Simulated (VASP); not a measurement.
# RbCl (Fm-3m) in VASP: notebook

Aim: see how the results for RbCl move with the level of theory and the settings. Levels: PBEsol, LDA. Tasks: single point.

Everything below comes from runs of VASP 6.6.1. Logs are shortened: lines on timing, memory, paths and dates and some standing lists are left out, and cuts for length are marked.

### 1 The cell of the first run

The structure is cubic, space group Fm-3m (No. 225). The conventional cell has a = 6.548 Å, b = 6.548 Å, c = 6.548 Å, α = 90.00°, β = 90.00°, γ = 90.00°. Rb (site symmetry m-3m) has 6 Cl at 3.27 Å within 4.3 Å. Cl (site symmetry m-3m) has 6 Rb at 3.27 Å within 4.3 Å.

### 2 Single point, PBEsol, collinear spin, ferromagnetic start

Contents of INCAR:

```
ALGO     = Normal         # electronic algorithm
EDIFF    = 1E-6           # SCF threshold, eV
ENCUT    = 500            # plane-wave cutoff, eV
GGA      = PS             # functional
GGA_COMPAT= False        
ISIF     = 2              # what is computed and relaxed
ISMEAR   = 1              # smearing method
ISPIN    = 2              # spin polarisation
LASPH    = True           # aspherical terms in the spheres
LCHARG   = False          # write CHGCAR
LORBIT   = 11             # projections on sites
LREAL    = False          # projectors in reciprocal space
LWAVE    = False          # write WAVECAR
MAGMOM   = 0.5 0          # initial moments
NBANDS   = 19             # bands
NELM     = 200            # most SCF steps
PREC     = Accurate       # precision mode
SIGMA    = 0.15           # smearing width, eV
```

Contents of KPOINTS:

```
k-points
0
Gamma
  7 7 7
```

Contents of POSCAR:

```
RbCl
1.0
    0.0000000000      3.2740000000      3.2740000000
    3.2740000000      0.0000000000      3.2740000000
    3.2740000000      3.2740000000      0.0000000000
Rb Cl
1 1
Direct
    0.0000000000      0.0000000000      0.0000000000
    0.5000000000      0.5000000000      0.5000000000
```

Potentials or basis: VASP PAW PBE potentials, release 64 (Rb_sv, Cl).

Command:

```bash
cat potpaw_PBE.64/Rb_sv/POTCAR potpaw_PBE.64/Cl/POTCAR > POTCAR
mpirun -np 1 vasp_std > vasp.out
```

OUTCAR:

```text
EDIFF = 1E-6
   ENCUT = 500
   GGA = PS
   ISIF = 2
   ISMEAR = 1
   ISPIN = 2
   LASPH = True
   LORBIT = 11
   LREAL = False
   NELM = 200
   PREC = Accurate

 ion  position               nearest neighbor table
   1  0.000  0.000  0.000-   2 3.27   2 3.27   2 3.27   2 3.27   2 3.27   2 3.27
   2  0.500  0.500  0.500-   1 3.27   1 3.27   1 3.27   1 3.27   1 3.27   1 3.27

  LATTYP: Found a face centered cubic cell.
 ALAT       =     6.5480000000

  Lattice vectors:

 A1 = (   0.0000000000,   3.2740000000,   3.2740000000)
 A2 = (   3.2740000000,   0.0000000000,   3.2740000000)
 A3 = (   3.2740000000,   3.2740000000,   0.0000000000)

Analysis of symmetry for initial positions (statically):
=====================================================================
 Subroutine PRICEL returns:
 Original cell was already a primitive cell.

 Routine SETGRP: Setting up the symmetry group for a
 face centered cubic supercell.

 Subroutine GETGRP returns: Found 48 space group operations
 (whereof 48 operations were pure point group operations)
 out of a pool of 48 trial point group operations.

The static configuration has the point symmetry O_h .

Analysis of symmetry for dynamics (positions and initial velocities):
=====================================================================
 Subroutine PRICEL returns:
 Original cell was already a primitive cell.

 Routine SETGRP: Setting up the symmetry group for a
 face centered cubic supercell.

 Subroutine GETGRP returns: Found 48 space group operations
 (whereof 48 operations were pure point group operations)
 out of a pool of 48 trial point group operations.

The dynamic configuration has the point symmetry O_h .

Analysis of structural, dynamic, and magnetic symmetry:
=====================================================================
 Subroutine PRICEL returns:
 Original cell was already a primitive cell.

 Routine SETGRP: Setting up the symmetry group for a
 face centered cubic supercell.

 Subroutine GETGRP returns: Found 48 space group operations
 (whereof 48 operations were pure point group operations)
 out of a pool of 48 trial point group operations.

The overall configuration has the point symmetry O_h .

 Subroutine INISYM returns: Found 48 space group operations
 (whereof 48 operations are pure point group operations),
 and found     1 'primitive' translations

----------------------------------------------------------------------------------------

                                     Primitive cell
[... 111 lines left out ...]
   GGA     = PS    functional components
   LHFCALC =     F    Hartree Fock is set to
   AEXX    =    0.0000 exact exchange contribution
   IVDW    =     0    specifies the selected vdW correction
   LEPSILON=     F    determine dielectric tensor
   LRPA    =     F    only Hartree local field effects (RPA)
 spin polarized calculation
 Methfessel and Paxton  Order N= 1 SIGMA  =   0.15
  energy-cutoff  :      500.00
  volume of cell :       70.19
 maximum number of plane-waves:      1807
 NGX is ok and might be reduce to    36
   NGX = 17   NGY = 17   NGZ = 17

 number of electron      16.0000001 magnetization       0.0000436

 number of electron      16.0000001 magnetization      -0.0000092

 Free energy of the ion-electron system (eV)
  ---------------------------------------------------
  ext. energy  EPLUGINS =         0.00000000
  ---------------------------------------------------
  free energy    TOTEN  =        -6.88923457 eV

  energy without entropy =       -6.90450690  energy(sigma->0) =       -6.89432535

 E-fermi :  -1.8947     XC(G=0):  -7.5916

 val. band max:       -1.8992805108   @ k =   0.0000   0.0000   0.0000
 cond. band min:       2.9914584512   @ k =   0.0000   0.0000   0.0000
 fundamental gap:      4.8907389620
 Fermi energy:        -1.8947489487

 spin component 1

 k-point     1 :       0.0000    0.0000    0.0000
  band No.  band energies     occupation
      1     -25.7322      1.00000
      2     -13.8831      1.00000
      3      -9.7925      1.00000
      4      -9.7925      1.00000
      5      -9.7925      1.00000
      6      -1.8993      0.52556
[... 416 lines left out ...]
      5      -9.7874      1.00000
      6      -2.3903      1.00002
[... 11 lines left out ...]
     18      12.9687      0.00000
     19      13.5246      0.00000
 Fermi energy:        -1.8947489487

 spin component 2

 k-point     1 :       0.0000    0.0000    0.0000
  band No.  band energies     occupation
      1     -25.7321      1.00000
      2     -13.8831      1.00000
      3      -9.7925      1.00000
      4      -9.7925      1.00000
      5      -9.7925      1.00000
      6      -1.8993      0.52555
[... 417 lines left out ...]
      6      -2.3903      1.00002
[... 11 lines left out ...]
     18      12.9687      0.00000
     19      13.5255      0.00000

------------------------ aborting loop because EDIFF is reached ----------------------------------------

  FORCE on cell =-STRESS in cart. coord.  units (eV):
  Direction    XX          YY          ZZ          XY          YZ          ZX
  --------------------------------------------------------------------------------------
  -------------------------------------------------------------------------------------
  Total       -0.0224940     -0.0224940     -0.0224940     -0.0000000      0.0000000      0.0000000
  in kB       -0.5134661     -0.5134661     -0.5134661     -0.0000000      0.0000000      0.0000000
  external PRESSURE =      -0.5134661 kB  Pullay stress =       0.0000000 kB

 VOLUME and BASIS-vectors are now :
 -----------------------------------------------------------------------------
  energy-cutoff  :      500.00
  volume of cell :       70.19
      direct lattice vectors                 reciprocal lattice vectors
     0.000000000  3.274000000  3.274000000    -0.152718387  0.152718387  0.152718387
     3.274000000  0.000000000  3.274000000     0.152718387 -0.152718387  0.152718387
     3.274000000  3.274000000  0.000000000     0.152718387  0.152718387 -0.152718387

 POSITION                                       TOTAL-FORCE (eV/Angst)
 -----------------------------------------------------------------------------------
      0.00000      0.00000      0.00000         0.000000      0.000000      0.000000
      3.27400      3.27400      3.27400        -0.000000     -0.000000     -0.000000
 -----------------------------------------------------------------------------------
    total drift:                                0.000000      0.000000      0.000000

  FREE ENERGIE OF THE ION-ELECTRON SYSTEM (eV)
  ---------------------------------------------------
  free  energy   TOTEN  =        -6.8892345709 eV

  energy  without entropy=       -6.9045069028  energy(sigma->0) =       -6.89432535

 total charge

# of ion       s       p       d       tot
------------------------------------------
    1        1.938   5.353   0.024   7.315
    2        1.579   3.536   0.000   5.115
--------------------------------------------------
tot          3.517   8.889   0.024  12.430

 magnetization (x)

# of ion       s       p       d       tot
------------------------------------------
    1        0.000   0.000   0.000   0.000
    2       -0.000  -0.000   0.000  -0.000
--------------------------------------------------
tot          0.000   0.000   0.000   0.000
```

OSZICAR:

```text
N       E                     dE             d eps       ncg     rms          rms(c)
DAV:   1     0.750138270761E+02    0.75014E+02   -0.61967E+03  1520   0.680E+02
DAV:   2    -0.178166915595E+01   -0.76795E+02   -0.70200E+02  2007   0.147E+02
DAV:   3    -0.700432195738E+01   -0.52227E+01   -0.51984E+01  1961   0.355E+01
DAV:   4    -0.714947426370E+01   -0.14515E+00   -0.14506E+00  2325   0.553E+00
DAV:   5    -0.715079498827E+01   -0.13207E-02   -0.13207E-02  1905   0.467E-01    0.347E+00
DAV:   6    -0.689185036157E+01    0.25894E+00   -0.30174E-01  1908   0.262E+00    0.234E+00
DAV:   7    -0.687458356250E+01    0.17267E-01   -0.79946E-02  1969   0.140E+00    0.145E+00
DAV:   8    -0.688362097756E+01   -0.90374E-02   -0.17071E-02  1667   0.678E-01    0.515E-01
DAV:   9    -0.688868836717E+01   -0.50674E-02   -0.58248E-03  1695   0.415E-01    0.171E-01
DAV:  10    -0.688870772881E+01   -0.19362E-04   -0.33313E-04  2204   0.117E-01    0.109E-01
DAV:  11    -0.688908394777E+01   -0.37622E-03   -0.27474E-04  1646   0.851E-02    0.680E-02
DAV:  12    -0.688922611195E+01   -0.14216E-03   -0.96045E-05  1697   0.463E-02    0.172E-02
DAV:  13    -0.688922876847E+01   -0.26565E-05   -0.90108E-06  1822   0.187E-02    0.528E-03
DAV:  14    -0.688923325217E+01   -0.44837E-05   -0.32128E-06  1662   0.945E-03    0.311E-03
DAV:  15    -0.688923449086E+01   -0.12387E-05   -0.13723E-06  1651   0.546E-03    0.970E-04
DAV:  16    -0.688923457087E+01   -0.80005E-07   -0.74790E-08  1414   0.160E-03
   1 F= -.68892346E+01 E0= -.68943253E+01  d E =0.152723E-01  mag=    -0.0000
```

stdout:

```text
POSCAR found type information on POSCAR RbCl
 POSCAR found :  2 types and       2 ions
 scaLAPACK will be used
 -----------------------------------------------------------------------------
|                                                                             |
|                                                                             |
|     You enforced a specific xc type in the INCAR file but a different       |
|     I HOPE YOU KNOW WHAT YOU ARE DOING!                                     |
|                                                                             |
 -----------------------------------------------------------------------------

 LDA part: xc-table for (Slater+PW92), standard interpolation
 POSCAR, INCAR and KPOINTS ok, starting setup
 FFT: planning ... GRIDC
 FFT: planning ... GRID_SOFT
 FFT: planning ... GRID
 WAVECAR not read
 entering main loop
```

Run time: 2.2 min. Hardware: 1 thread of AMD EPYC 7R13, shared host; peak memory 0.22 GiB.

What came out:

| Item | Value |
| --- | --- |
| Free energy | -6.8892 eV |
| Pressure | -0.1 GPa |
| Band gap on the k mesh | 4.89 eV, direct |
| Net moment | 0.00 μB per cell |
| Valence electrons inside the program's atomic spheres | Rb 7.32; Cl 5.12 |

Caveat: the PAW data sets were made with another functional, which shifts forces and pressure a little. As with any semilocal functional, this PBEsol gap is likely too small.

### 3 Single point, LDA (volume scaled by 0.94)

Contents of INCAR:

```
SYSTEM = RbCl
PREC = Accurate
ENCUT = 500
EDIFF = 1E-6
ISMEAR = -1
SIGMA = 0.05
LREAL = .FALSE.
LASPH = .TRUE.
NELM = 120
ALGO = Normal
ISIF = 2
LWAVE = .FALSE.
LCHARG = .FALSE.
GGA = CA
NBANDS = 15
GGA_COMPAT = .FALSE.
```

Contents of KPOINTS:

```
Automatic mesh
0
G
  7 7 7
  0 0 0
```

Contents of POSCAR:

```
RbCl
1.0
    0.0000000000      3.2071649199      3.2071649199
    3.2071649199      0.0000000000      3.2071649199
    3.2071649199      3.2071649199      0.0000000000
Rb Cl
1 1
Direct
    0.0000000000      0.0000000000      0.0000000000
    0.5000000000      0.5000000000      0.5000000000
```

Potentials or basis: VASP PAW LDA potentials, release 64 (Rb_sv, Cl).

Command:

```bash
cat potpaw_LDA.64/Rb_sv/POTCAR potpaw_LDA.64/Cl/POTCAR > POTCAR
mpirun -np 1 vasp_std > vasp.out
```

It took 9.6 s on 1 thread of Intel Xeon 6975P-C (Granite Rapids), shared host; peak memory 0.17 GiB.

Results (log left out):

```
Free energy            : -7.2667 eV
Pressure               : -0.3 GPa
Band gap on the k mesh : 4.80 eV, direct
```

Levels at points of the mesh, in eV from the valence-band top:
```
           k point  band 6  band 7  band 8  band 9  band 10  band 11
(0.00, 0.00, 0.00)    0.00    0.00    0.00    4.80     7.74     7.74
```

### 4 Single point, LDA (volume scaled by 0.96)

Contents of INCAR:

```
  PREC = Accurate
  ENCUT = 500
  EDIFF = 1E-6
  ISMEAR = -1
  SIGMA = 0.05
  LREAL = F
  LASPH = T
  NELM = 120
  ALGO = Normal
  ISIF = 2
  LWAVE = F
  LCHARG = F
  NBANDS = 15
  GGA_COMPAT = F
```

Contents of KPOINTS:

```
Automatic mesh
0
Gamma
  7 7 7
```

Contents of POSCAR:

```
RbCl
1.0
    0.0000000000      3.2297513325      3.2297513325
    3.2297513325      0.0000000000      3.2297513325
    3.2297513325      3.2297513325      0.0000000000
Rb Cl
1 1
Direct
    0.0000000000      0.0000000000      0.0000000000
    0.5000000000      0.5000000000      0.5000000000
```

Command:

```bash
cat potpaw_LDA.64/Rb_sv/POTCAR potpaw_LDA.64/Cl/POTCAR > POTCAR
mpirun -np 1 vasp_std > vasp.out
```

Wall time 9.9 s (1 thread of Intel Xeon 6975P-C (Granite Rapids), shared host); peak memory 0.17 GiB.

Results (log left out):

```yaml
Free_energy: -7.2623 eV
Pressure: -0.7 GPa
Band_gap_on_the_k_mesh: 4.73 eV, direct
```

Levels at points of the mesh, in eV from the valence-band top:
```csv
k point,band 5,band 6,band 7,band 8,band 9,band 10,band 11,band 12
"(0.00, 0.00, 0.00)",-7.77,0.00,0.00,0.00,4.73,7.74,7.74,7.74
```

### 5 Single point, LDA (volume scaled by 0.98)

Contents of INCAR:

```
SYSTEM = RbCl
PREC     = Accurate       ! precision mode
ENCUT    = 500            ! plane-wave cutoff, eV
EDIFF    = 1E-6           ! SCF threshold, eV
ISMEAR   = -1             ! smearing method
SIGMA    = 0.05           ! smearing width, eV
LREAL    = .False.        ! projectors in reciprocal space
LASPH    = .True.         ! aspherical terms in the spheres
NELM     = 120            ! most SCF steps
ALGO     = Normal         ! electronic algorithm
ISIF     = 2              ! what is computed and relaxed
LWAVE    = .False.        ! write WAVECAR
LCHARG   = .False.        ! write CHGCAR
NBANDS   = 15             ! bands
GGA_COMPAT= .False.
```

Contents of KPOINTS:

```
regular mesh
0
Gamma
  7 7 7
  0 0 0
```

Contents of POSCAR:

```
RbCl
1.0
    0.0000000000      3.2520261836      3.2520261836
    3.2520261836      0.0000000000      3.2520261836
    3.2520261836      3.2520261836      0.0000000000
Rb Cl
1 1
Direct
    0.0000000000      0.0000000000      0.0000000000
    0.5000000000      0.5000000000      0.5000000000
```

Command:

```bash
cat potpaw_LDA.64/Rb_sv/POTCAR potpaw_LDA.64/Cl/POTCAR > POTCAR
mpirun -np 1 vasp_std > vasp.out
```

Run time: 8.8 s. Hardware: 1 thread of Intel Xeon 6975P-C (Granite Rapids), shared host; peak memory 0.17 GiB.

It converged, with:

```
Free energy            : -7.2547 eV
Pressure               : -1.1 GPa
Band gap on the k mesh : 4.66 eV, direct
```

Levels at points of the mesh, in eV from the valence-band top:
| k point | band 4 | band 5 | band 6 | band 7 | band 8 | band 9 | band 10 | band 11 | band 12 | band 13 |
| --- | --- | --- | --- | --- | --- | --- | --- | --- | --- | --- |
| (0.00, 0.00, 0.00) | -7.82 | -7.82 | 0.00 | 0.00 | 0.00 | 4.66 | 7.73 | 7.73 | 7.73 | 8.80 |

### 6 Summary

```csv
level,potentials or basis,spin,cell,smearing,gap on the mesh (eV),pressure (GPa)
PBEsol,"VASP PAW PBE potentials, release 64 (Rb_sv, Cl)","collinear, ferromagnetic start","a = 4.630 Å, angles 60.0°, 2 atoms",methfessel-paxton 0.15 eV,4.89,-0.1
LDA,"VASP PAW LDA potentials, release 64 (Rb_sv, Cl)",off,"a = 4.536 Å, angles 60.0°, 2 atoms",fermi-dirac 0.05 eV,4.80,-0.3
LDA,"VASP PAW LDA potentials, release 64 (Rb_sv, Cl)",off,"a = 4.568 Å, angles 60.0°, 2 atoms",fermi-dirac 0.05 eV,4.73,-0.7
LDA,"VASP PAW LDA potentials, release 64 (Rb_sv, Cl)",off,"a = 4.599 Å, angles 60.0°, 2 atoms",fermi-dirac 0.05 eV,4.66,-1.1
```

Alike in all rows: task single point; k mesh 7 × 7 × 7; cutoff (eV) 500.

Caveats: the PAW data sets were made with another functional, which shifts forces and pressure a little (some runs).

Absolute energies hang on the potentials; compare differences alone.
